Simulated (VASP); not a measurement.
Wanted: the native input for a VASP 6.6.1 run.

* Task: single point
* Functional: PBE
* Potentials or basis: VASP PAW PBE potentials, release 64 (Li_sv, Cu, Cl)
* Cutoff: 520 eV
* k mesh: 6 × 6 × 8
* Occupations: gaussian, width 0.1 eV
* Spin: collinear spin
* Starting moments: [0.0, 0.0, 0.54, 0.54, 0.14, 0.14, 0.14, 0.14, 0.14, 0.14] μB
* Dipole correction: no
* k mesh for the DOS: 9 × 9 × 12
* Occupations for the DOS: tetrahedron
* Further INCAR settings: ALGO = Normal; EDIFF = 1e-06

LiCuCl3:

```xyz
10
Lattice="6.6260 0.0000 0.0000 -3.3130 5.7383 0.0000 0.0000 0.0000 5.8975" Properties=species:S:1:pos:R:3 pbc="T T T"
Li    0.0000    3.8255    4.4231
Li    3.3130    1.9128    1.4744
Cu    0.0000    0.0000    0.0000
Cu    0.0000    0.0000    2.9488
Cl    3.3130    3.8125    4.4231
Cl    1.6678    0.9629    4.4231
Cl    4.9582    0.9629    4.4231
Cl    0.0000    1.9258    1.4744
Cl    1.6452    4.7754    1.4744
Cl   -1.6452    4.7754    1.4744
```

The input as run:

POSCAR

```
LiCuCl3
1.0
    6.6259976206      0.0000000000      0.0000000000
   -3.3129988103      5.7382822649      0.0000000000
    0.0000000000      0.0000000000      5.8975236698
Li Cu Cl
2 2 6
Direct
    0.3333333333      0.6666666667      0.7500000000
    0.6666666667      0.3333333333      0.2500000000
    0.0000000000      0.0000000000      0.0000000000
    0.0000000000      0.0000000000      0.5000000000
    0.8322001648      0.6644003297      0.7500000000
    0.3355996703      0.1677998352      0.7500000000
    0.8322001648      0.1677998352      0.7500000000
    0.1677998352      0.3355996703      0.2500000000
    0.6644003297      0.8322001648      0.2500000000
    0.1677998352      0.8322001648      0.2500000000
```

INCAR.step1

```
SYSTEM = LiCuCl3
PREC     = Accurate       ! precision mode
ENCUT    = 520            ! plane-wave cutoff, eV
EDIFF    = 1E-6           ! SCF threshold, eV
ISMEAR   = 0              ! smearing method
SIGMA    = 0.1            ! smearing width, eV
LREAL    = .FALSE.        ! projectors in reciprocal space
LASPH    = .TRUE.         ! aspherical terms in the spheres
NELM     = 150            ! most SCF steps
ALGO     = Normal         ! electronic algorithm
ISIF     = 2              ! what is computed and relaxed
LWAVE    = .FALSE.        ! write WAVECAR
LCHARG   = .TRUE.         ! write CHGCAR
ISPIN    = 2              ! spin polarisation
MAGMOM   = 0 0 0.54 0.54 0.14 0.14 0.14 0.14 0.14 0.14 ! initial moments
LMAXMIX  = 4              ! l up to which the mixer works
GGA      = PE             ! functional
NBANDS   = 50             ! bands
KPAR     = 4
```

KPOINTS.step1

```
Automatic mesh
0
G
  6 6 8
  0 0 0
```

INCAR.step2

```
SYSTEM = LiCuCl3
PREC     = Accurate       ! precision mode
ENCUT    = 520            ! plane-wave cutoff, eV
EDIFF    = 1E-6           ! SCF threshold, eV
ISMEAR   = -5             ! smearing method
SIGMA    = 0.1            ! smearing width, eV
LREAL    = .FALSE.        ! projectors in reciprocal space
LASPH    = .TRUE.         ! aspherical terms in the spheres
NELM     = 150            ! most SCF steps
ALGO     = Normal         ! electronic algorithm
ISIF     = 2              ! what is computed and relaxed
LWAVE    = .FALSE.        ! write WAVECAR
LCHARG   = .FALSE.        ! write CHGCAR
ISPIN    = 2              ! spin polarisation
MAGMOM   = 0 0 0.54 0.54 0.14 0.14 0.14 0.14 0.14 0.14 ! initial moments
LORBIT   = 10             ! projections on sites
LMAXMIX  = 4              ! l up to which the mixer works
GGA      = PE             ! functional
NEDOS    = 2001           ! points of the DOS
ICHARG   = 11             ! starting density
KPAR     = 4
```

KPOINTS.step2

```
Automatic mesh
0
G
  9 9 12
  0 0 0
```

Potentials or basis: VASP PAW PBE potentials, release 64 (Li_sv, Cu, Cl).

Command:

```console
$ cat potpaw_PBE.64/Li_sv/POTCAR potpaw_PBE.64/Cu/POTCAR potpaw_PBE.64/Cl/POTCAR > POTCAR
$ cp INCAR.step1 INCAR
$ cp KPOINTS.step1 KPOINTS
$ mpirun -np 4 vasp_std > vasp.out
$ cp INCAR.step2 INCAR
$ cp KPOINTS.step2 KPOINTS
$ mpirun -np 4 vasp_std > vasp.out
```

It gave:

The net moment is 1.86 μB per cell. The site moments are Li -0.00; Cu +0.50; Cl +0.13 μB. The valence electrons inside the program's atomic spheres are Li 1.99; Cu 9.73; Cl 5.10.

Caveat: a moment this small can come from the mesh or the smearing.

Run time: 16 min on 4 MPI ranks on Intel(R) Xeon(R) 6975P-C (Granite Rapids), on a shared host, peak memory 1.2 GiB a rank.
